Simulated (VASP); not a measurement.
# W in VASP: single point with PBE

Aim: the single point of W with PBE.

Program: VASP 6.6.1. These are calculated values, not measurements. Logs are shortened: lines on timing, memory, paths and dates and some standing lists are left out, and cuts for length are marked.

### 1 The cell of the first run

The cell holds a slab with vacuum, 4 atoms: a = 2.874 Å, b = 2.874 Å, c = 28.724 Å, α = 90.00°, β = 90.00°, γ = 109.47°.

### 2 Single point, PBE

Contents of INCAR:

```
SYSTEM = W
ALGO     = Normal         ! electronic algorithm
DIPOL    = 0.5 0.5 0.653
EDIFF    = 1E-6           ! SCF threshold, eV
ENCUT    = 400            ! plane-wave cutoff, eV
GGA      = PE             ! functional
GGA_COMPAT= .False.      
IDIPOL   = 3            
ISIF     = 2              ! what is computed and relaxed
ISMEAR   = 1              ! smearing method
LASPH    = .True.         ! aspherical terms in the spheres
LCHARG   = .False.        ! write CHGCAR
LDIPOL   = .True.       
LREAL    = .False.        ! projectors in reciprocal space
LWAVE    = .False.        ! write WAVECAR
NBANDS   = 36             ! bands
NELM     = 120            ! most SCF steps
NELMDL   = -8           
PREC     = Accurate       ! precision mode
SIGMA    = 0.1            ! smearing width, eV
```

Contents of KPOINTS:

```
k-points
0
Gamma
  12 12 1
  0 0 0
```

Contents of POSCAR:

```
W
1.0
    2.8740883598      0.0000000043      0.0000000000
   -0.9580294154      2.7097165053      0.0000000000
    0.0000000000      0.0000000000     28.7235771976
W
4
Direct
    0.5000000000      0.5000000000      0.5424400785
    0.0000000000      0.0000000000      0.6142906429
    0.5000000000      0.5000000000      0.6911498002
    0.0000000000      0.0000000000      0.7629954471
```

Potentials or basis: VASP PAW PBE potentials, release 64 (W_sv).

Launch:

```
$ cat potpaw_PBE.64/W_sv/POTCAR > POTCAR
$ mpirun -np 1 vasp_std > vasp.out
```

OUTCAR:

```text
SYSTEM = W
   EDIFF = 1E-6
   ENCUT = 400
   GGA = PE
   ISIF = 2
   ISMEAR = 1
   LASPH = .True.
   LREAL = .False.
   NELM = 120
   NELMDL = -8
   PREC = Accurate

 ion  position               nearest neighbor table
   1  0.500  0.500  0.542-   2 2.65   2 2.65   2 3.13   2 3.13
   2  0.000  0.000  0.614-   1 2.65   1 2.65   3 2.76   3 2.76   1 3.13   1 3.13   3 3.22   3 3.22

   3  0.500  0.500  0.691-   4 2.65   4 2.65   2 2.76   2 2.76   4 3.13   4 3.13   2 3.22   2 3.22

   4  0.000  0.000  0.763-   3 2.65   3 2.65   3 3.13   3 3.13

  LATTYP: Found a base centered orthorhombic cell.
 ALAT       =     3.3187114127
 B/A-ratio  =     1.4142135392
 C/A-ratio  =     8.6550391479

  Lattice vectors:

 A1 = (   2.8740883598,   0.0000000043,   0.0000000000)
 A2 = (  -0.9580294154,   2.7097165053,   0.0000000000)
 A3 = (   0.0000000000,   0.0000000000,  28.7235771976)

Analysis of symmetry for initial positions (statically):
=====================================================================
 Subroutine PRICEL returns:
 Original cell was already a primitive cell.

 Routine SETGRP: Setting up the symmetry group for a
 base centered orthorhombic supercell.

 Subroutine GETGRP returns: Found  8 space group operations
 (whereof  4 operations were pure point group operations)
 out of a pool of  8 trial point group operations.

The static configuration has the point symmetry C_2v.
 The point group associated with its full space group is D_2h.

Analysis of symmetry for dynamics (positions and initial velocities):
=====================================================================
 Subroutine PRICEL returns:
 Original cell was already a primitive cell.

 Routine SETGRP: Setting up the symmetry group for a
 base centered orthorhombic supercell.

 Subroutine GETGRP returns: Found  8 space group operations
 (whereof  4 operations were pure point group operations)
 out of a pool of  8 trial point group operations.

The dynamic configuration has the point symmetry C_2v.
 The point group associated with its full space group is D_2h.

 Subroutine INISYM returns: Found  8 space group operations
 (whereof  4 operations are pure point group operations),
 and found     1 'primitive' translations

----------------------------------------------------------------------------------------

                                     Primitive cell

  volume of cell :     223.6982

  direct lattice vectors                    reciprocal lattice vectors
     2.874088360  0.000000004  0.000000000     0.347936415  0.123014094  0.000000000
    -0.958029415  2.709716505  0.000000000    -0.000000001  0.369042296  0.000000000
     0.000000000  0.000000000 28.723577198     0.000000000  0.000000000  0.034814605

  length of vectors
     2.874088360  2.874088360 28.723577198     0.369042296  0.369042296  0.034814605

  position of ions in fractional coordinates (direct lattice)
     0.500000000  0.500000000  0.542440079
     0.000000000  0.000000000  0.614290643
     0.500000000  0.500000000  0.691149800
     0.000000000  0.000000000  0.762995447

  ion indices of the primitive-cell ions
   primitive index   ion index
                 1           1
                 2           2
                 3           3
                 4           4

----------------------------------------------------------------------------------------

 KPOINTS: k-points

Automatic generation of k-mesh.
 Grid dimensions read from file:
 generate k-points for:   12   12    1

 Generating k-lattice:

  Cartesian coordinates                     Fractional coordinates (reciprocal lattice)
     0.028994701  0.010251174  0.000000000     0.083333333  0.000000000  0.000000000
    -0.000000000  0.030753525  0.000000000     0.000000000  0.083333333  0.000000000
     0.000000000  0.000000000  0.034814605     0.000000000  0.000000000  1.000000000

  Length of vectors
     0.030753525  0.030753525  0.034814605

  Shift w.r.t. Gamma in fractional coordinates (k-lattice)
     0.000000000  0.000000000  0.000000000

 Subroutine IBZKPT returns following result:
 ===========================================

 Found     43 irreducible k-points:

 Following reciprocal coordinates:
            Coordinates               Weight
  0.000000  0.000000  0.000000      1.000000
  0.083333  0.000000  0.000000      4.000000
  0.166667  0.000000  0.000000      4.000000
  0.250000  0.000000  0.000000      4.000000
  0.333333  0.000000  0.000000      4.000000
  0.416667  0.000000  0.000000      4.000000
[... 16 lines left out ...]
  0.500000  0.166667  0.000000      4.000000
 -0.416667  0.166667  0.000000      4.000000
 [... further k-points ...]
   k-points           NKPTS =     43   k-points in BZ     NKDIM =     43   number of bands    NBANDS=     36
   number of dos      NEDOS =    301   number of ions     NIONS =      4
   total plane-waves  NPLWV =  76800
   dimension x,y,z NGX =    20 NGY =   20 NGZ =  192
   dimension x,y,z NGXF=    40 NGYF=   40 NGZF=  384
   ions per type =               4
   NGX,Y,Z   is equivalent  to a cutoff of  11.57, 11.57, 11.11 a.u.
   NGXF,Y,Z  is equivalent  to a cutoff of  23.14, 23.14, 22.23 a.u.
 SYSTEM =  W
   PREC   = accura    normal or accurate (medium, high low for compatibility)
   ISTART =      0    job   : 0-new  1-cont  2-samecut
   ICHARG =      2    charge: 1-file 2-atom 10-const
   ISPIN  =      1    spin polarized calculation?
   LNONCOLLINEAR =      F non collinear calculations
   LSORBIT =      F    spin-orbit coupling
   LASPH  =      T    aspherical Exc in radial PAW
   ENCUT  =  400.0 eV  29.40 Ry    5.42 a.u.   4.69  4.69 46.84*2*pi/ulx,y,z
   NELM   =    120;   NELMIN=  2; NELMDL= -8     # of ELM steps
   EDIFF  = 0.1E-05   stopping-criterion for ELM
   LREAL  =      F    real-space projection
   EDIFFG = 0.1E-04   stopping-criterion for IOM
   NSW    =      0    number of steps for IOM
   IBRION =     -1    ionic relax: 0-MD 1-quasi-New 2-CG
   NFREE  =      0    steps in history (QN), initial steepest desc. (CG)
   ISIF   =      2    stress and relaxation
   ISYM   =      2    0-nonsym 1-usesym 2-fastsym
   POTIM  = 0.5000    time-step for ionic-motion
   TEBEG  =    0.0;   TEEND  =   0.0 temperature during run
   PSTRESS=    0.0 pullay stress
   NELECT =      56.0000    total number of electrons
   NUPDOWN=      -1.0000    fix difference up-down
   EMIN   =  10.00;   EMAX   =-10.00  energy-range for DOS
   EFERMI =   0.00;   METHOD = LEGACY
   ISMEAR =     1;   SIGMA  =   0.10  broadening in eV -4-tet -1-fermi 0-gaus
   EFERMI_NEDOS =   21; number of points for ismear=-14 and -15
   IALGO  =     38    algorithm
   IMIX   =      4    mixing-type and parameters
     AMIX     =   0.40;   BMIX     =  1.00
     AMIX_MAG =   1.60;   BMIX_MAG =  1.00
  volume/ion in A,a.u.               =      55.92       377.40
  Fermi-wavevector in a.u.,A,eV,Ry     =   1.031771  1.949765 14.484103  1.064552
  Thomas-Fermi vector in A             =   2.165936
   LORBIT       =      0    0 simple, 1 ext, 2 COOP (PROOUT), +10 PAW based schemes
   GGA     = PE    functional components
   LHFCALC =     F    Hartree Fock is set to
   AEXX    =    0.0000 exact exchange contribution
   IVDW    =     0    specifies the selected vdW correction
   LEPSILON=     F    determine dielectric tensor
   LRPA    =     F    only Hartree local field effects (RPA)
 non-spin polarized calculation
 Methfessel and Paxton  Order N= 1 SIGMA  =   0.10
  energy-cutoff  :      400.00
  volume of cell :      223.70
 maximum number of plane-waves:      4113
   NGX =  9   NGY =  9   NGZ = 93

 dipolmoment           0.000000      0.000000      0.000419 electrons x Angstroem

 number of electron      56.0000007 magnetization

 dipolmoment           0.000000      0.000000     -0.001376 electrons x Angstroem

 Free energy of the ion-electron system (eV)
  ---------------------------------------------------
  ext. energy  EPLUGINS =         0.00000000
  ---------------------------------------------------
  free energy    TOTEN  =       -48.26977352 eV

  energy without entropy =      -48.26841656  energy(sigma->0) =      -48.26932120

 E-fermi :   0.0048     XC(G=0):  -4.7411

 val. band max:       -0.0027962182   @ k =   0.0000   0.0000   0.0000
 cond. band min:       0.0170086557   @ k =   0.1667   0.0000   0.0000
 fundamental gap:      0.0198048740
 Fermi energy:         0.0048428067

 k-point     1 :       0.0000    0.0000    0.0000
  band No.  band energies     occupation
      1     -74.2485      2.00000
      2     -74.1935      2.00000
      3     -74.0818      2.00000
      4     -74.0516      2.00000
      5     -38.9434      2.00000
      6     -38.6827      2.00000
[... 28 lines left out ...]
     35       1.9350     -0.00000
     36       2.2158      0.00000

 k-point     2 :       0.0833    0.0000    0.0000
  band No.  band energies     occupation
      1     -74.2442      2.00000
      2     -74.1907      2.00000
      3     -74.0805      2.00000
      4     -74.0504      2.00000
      5     -38.9267      2.00000
      6     -38.6956      2.00000
[... 28 lines left out ...]
     35       2.1279      0.00000
     36       2.2295      0.00000

 k-point     3 :       0.1667    0.0000    0.0000
  band No.  band energies     occupation
      1     -74.2325      2.00000
      2     -74.1830      2.00000
      3     -74.0772      2.00000
      4     -74.0470      2.00000
      5     -38.8803      2.00000
      6     -38.7351      2.00000
[... 28 lines left out ...]
     35       2.0355      0.00000
     36       2.2989      0.00000

 k-point     4 :       0.2500    0.0000    0.0000
  band No.  band energies     occupation
      1     -74.2155      2.00000
      2     -74.1730      2.00000
      3     -74.0730      2.00000
      4     -74.0426      2.00000
      5     -38.8208      2.00000
      6     -38.7990      2.00000
[... 28 lines left out ...]
     35       2.1824      0.00000
     36       2.4471      0.00000

 k-point     5 :       0.3333    0.0000    0.0000
  band No.  band energies     occupation
      1     -74.1969      2.00000
      2     -74.1640      2.00000
      3     -74.0692      2.00000
      4     -74.0383      2.00000
      5     -38.8795      2.00000
      6     -38.8100      2.00000
[... 655 lines left out ...]
 k-point    22 :       0.4167    0.1667    0.0000
  band No.  band energies     occupation
      1     -74.1703      2.00000
      2     -74.1523      2.00000
      3     -74.0598      2.00000
      4     -74.0284      2.00000
      5     -38.9060      2.00000
      6     -38.8845      2.00000
[... 28 lines left out ...]
     35       3.5655      0.00000
     36       3.5959      0.00000

 k-point    23 :       0.5000    0.1667    0.0000
  band No.  band energies     occupation
      1     -74.1764      2.00000
      2     -74.1489      2.00000
      3     -74.0556      2.00000
      4     -74.0246      2.00000
      5     -38.9124      2.00000
      6     -38.8615      2.00000
[... 28 lines left out ...]
     35       3.9699      0.00000
     36       4.0039      0.00000

 k-point    24 :      -0.4167    0.1667    0.0000
  band No.  band energies     occupation
      1     -74.1888      2.00000
      2     -74.1513      2.00000
      3     -74.0544      2.00000
      4     -74.0238      2.00000
      5     -38.8637      2.00000
      6     -38.7943      2.00000
[... 28 lines left out ...]
     35       3.5688      0.00000
     36       3.8595      0.00000

 [... further k-points ...]

------------------------ aborting loop because EDIFF is reached ----------------------------------------

 vacuum level on the upper side and lower side of the slab       (xc-potential included)        -0.076        -0.045

  FORCE on cell =-STRESS in cart. coord.  units (eV):
  Direction    XX          YY          ZZ          XY          YZ          ZX
  --------------------------------------------------------------------------------------
  -------------------------------------------------------------------------------------
  Total       -9.7186058    -10.6878078      0.1653693     -1.3706588      0.0000000      0.0000000
  in kB      -69.6068612    -76.5485064      1.1844122     -9.8169692      0.0000000      0.0000000
  external PRESSURE =     -48.3236518 kB  Pullay stress =       0.0000000 kB

 VOLUME and BASIS-vectors are now :
 -----------------------------------------------------------------------------
  energy-cutoff  :      400.00
  volume of cell :      223.70
      direct lattice vectors                 reciprocal lattice vectors
     2.874088360  0.000000004  0.000000000     0.347936415  0.123014094  0.000000000
    -0.958029415  2.709716505  0.000000000    -0.000000001  0.369042296  0.000000000
     0.000000000  0.000000000 28.723577198     0.000000000  0.000000000  0.034814605

 POSITION                                       TOTAL-FORCE (eV/Angst)
 -----------------------------------------------------------------------------------
      0.95803      1.35486     15.58082        -0.000000      0.000000     -0.029710
      0.00000      0.00000     17.64462        -0.000000      0.000000     -0.012632
      0.95803      1.35486     19.85229         0.000000      0.000000      0.012632
      0.00000      0.00000     21.91596         0.000000      0.000000      0.029710
 -----------------------------------------------------------------------------------
    total drift:                                0.000000      0.000000     -0.345461

  FREE ENERGIE OF THE ION-ELECTRON SYSTEM (eV)
  ---------------------------------------------------
  free  energy   TOTEN  =       -48.2697735225 eV

  energy  without entropy=      -48.2684165602  energy(sigma->0) =      -48.26932120

 vacuum level on the upper side and lower side of the slab         4.535         4.566
```

It took 6.8 min on 1 thread of Intel Xeon 8481C, shared host; peak memory 0.36 GiB.

Results:

| Quantity | Value |
| --- | --- |
| Free energy | -48.2698 eV |
| Largest force | 0.030 eV/Å |
| Band gap on the k mesh | zero (bands 28 and 29 overlap by 1.65 eV) |

Forces on the atoms (eV/Å):
```
W    0.000  0.000 -0.030
W    0.000  0.000 -0.013
W    0.000  0.000  0.013
W    0.000  0.000  0.030
```

Caveat: spin-orbit coupling is left out, which moves the levels of the heavy elements.
